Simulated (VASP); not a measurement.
Write the native input for VASP 6.6.1 that does the following.

```yaml
Task: single point
Functional: PBE
Potentials_or_basis: VASP PAW PBE potentials, release 64 (Ru_pv, Ir)
Cutoff: 500 eV
k_mesh: 12 × 12 × 1
Occupations: gaussian, width 0.2 eV
Spin: no spin polarisation
Dipole_correction: no
Second_try: not_converged
Further_INCAR_settings: ALGO = All; EDIFF = 1e-06; NBANDS = 86
```

The structure of IrRu2 lies in POSCAR:

```
IrRu2
1.0
    2.7324008616      0.0000000000      0.0000000000
   -1.3662004308      2.3663285595      0.0000000000
    0.0000000000      0.0000000000     25.9932519584
Ru Ir
8 4
Direct
    0.3333333333      0.6666666667      0.0404504161
    0.3333333333      0.6666666667      0.5404504161
    0.3333333333      0.6666666667      0.2095495839
    0.3333333333      0.6666666667      0.7095495839
    0.6666666667      0.3333333333      0.2904504161
    0.6666666667      0.3333333333      0.7904504161
    0.6666666667      0.3333333333      0.4595495839
    0.6666666667      0.3333333333      0.9595495839
    0.3333333333      0.6666666667      0.3750000000
    0.3333333333      0.6666666667      0.8750000000
    0.6666666667      0.3333333333      0.1250000000
    0.6666666667      0.3333333333      0.6250000000
```

These files were run (other wordings do the same):

INCAR

```
SYSTEM = IrRu2
PREC     = Accurate       ! precision mode
ENCUT    = 500            ! plane-wave cutoff, eV
EDIFF    = 1E-6           ! SCF threshold, eV
ISMEAR   = 0              ! smearing method
SIGMA    = 0.2            ! smearing width, eV
LREAL    = .FALSE.        ! projectors in reciprocal space
LASPH    = .TRUE.         ! aspherical terms in the spheres
NELM     = 300            ! most SCF steps
ALGO     = All            ! electronic algorithm
ISIF     = 2              ! what is computed and relaxed
LWAVE    = .FALSE.        ! write WAVECAR
LCHARG   = .FALSE.        ! write CHGCAR
GGA      = PE             ! functional
NBANDS   = 86             ! bands
GGA_COMPAT= .FALSE.      
ISEARCH  = 1            
KPAR     = 4
```

KPOINTS

```
Automatic mesh
0
G
  12 12 1
  0 0 0
```

Potentials or basis: VASP PAW PBE potentials, release 64 (Ru_pv, Ir).

Command:

```bash
$ cat potpaw_PBE.64/Ru_pv/POTCAR potpaw_PBE.64/Ir/POTCAR > POTCAR
$ mpirun -np 4 vasp_std > vasp.out
```

It gave:

```
Pressure               : 0.2 GPa
Largest force          : 0.011 eV/Å
Band gap on the k mesh : zero (bands 74 and 75 overlap by 2.67 eV)
```

Caveat: spin-orbit coupling is left out, which moves the levels of the heavy elements.

Run time: 6.5 min on 4 MPI ranks on Intel(R) Xeon(R) Platinum 8259CL CPU @ 2.50GHz (Skylake/Cascade Lake), with other jobs on the host, peak memory 0.59 GiB a rank.
